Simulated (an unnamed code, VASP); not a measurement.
# Ti in VASP and in the unnamed code

The input INCAR:

```
SYSTEM = Ti
ALGO     = Fast           ! electronic algorithm
EDIFF    = 1E-7           ! SCF threshold, eV
EDIFFG   = -0.01          ! ionic threshold
ENCUT    = 600            ! plane-wave cutoff, eV
GGA      = PE             ! functional
IBRION   = 2              ! ionic algorithm
ISIF     = 3              ! what is computed and relaxed
ISMEAR   = 0              ! smearing method
LASPH    = .True.         ! aspherical terms in the spheres
LCHARG   = .False.        ! write CHGCAR
LREAL    = .False.        ! projectors in reciprocal space
LWAVE    = .False.        ! write WAVECAR
NELM     = 80             ! most SCF steps
NSW      = 100            ! ionic steps
PREC     = Accurate       ! precision mode
SIGMA    = 0.1            ! smearing width, eV
```

KPOINTS

```
k-points
0
Gamma
  21 21 12
  0 0 0
```

POSCAR

```
Ti
1.0
    2.9499978604      0.0000000000      0.0000000000
   -1.4749989302      2.5547730882      0.0000000000
    0.0000000000      0.0000000000      4.6860000000
Ti
2
Direct
    0.3333333333      0.6666666667      0.2500000000
    0.6666666667      0.3333333333      0.7500000000
```

Input for the unnamed code:

```yaml
crystal:
  lattice:
    - [2.9499978604, 0.0, 0.0]
    - [-1.4749989302, 2.5547730882, 0.0]
    - [0.0, 0.0, 4.686]
  atoms:
    - { symbol: Ti, position: [0.3333333333, 0.6666666667, 0.25] }
    - { symbol: Ti, position: [0.6666666667, 0.3333333333, 0.75] }
basis:
  ecutwfc: 420
kpoints:
  mp_grid: { grid: [21, 21, 12] }
hamiltonian:
  xc: pbe
scf:
  occupations: { method: gaussian, width: 0.1 }
output:
  forces: true
  stress: true
  eigenvalues: true
relax:
  adjacent_minimum: "off"
  f_tol: 0.01
  max_steps: 80
  cell: { stress_tol: 0.05 }
```

Alike in both runs: task relaxation of cell and atoms; functional PBE; k mesh 21 × 21 × 12; occupations gaussian, width 0.1 eV; no spin polarisation.

|  | VASP | unnamed code |
| --- | --- | --- |
| version | VASP 6.6.1 | unnamed code |
| potentials or method | VASP PAW PBE potentials, release 64 (Ti_sv) | scalar-relativistic, plane waves, PAW |
| plane-wave cutoff (eV) | 600 | 420 |
| valence electrons in the cell | 24 | 24 |

The unnamed code gave:

| Quantity | Value |
| --- | --- |
| gap on the k mesh at the Fermi level, each at its own relaxed structure (eV) | none |
| relaxed volume (Å³/atom) | 17.39 |
| relaxed length of the cell vector where the two differ most in proportion (Å) | 4.652 |

Question: Estimate VASP's values.

Answer: gap on the k mesh at the Fermi level, each at its own relaxed structure (eV): none; relaxed volume (Å³/atom): 17.35; relaxed length of the cell vector where the two differ most in proportion (Å): 4.646.

A gap of «none» marks a metal or a gap that the smearing closes.
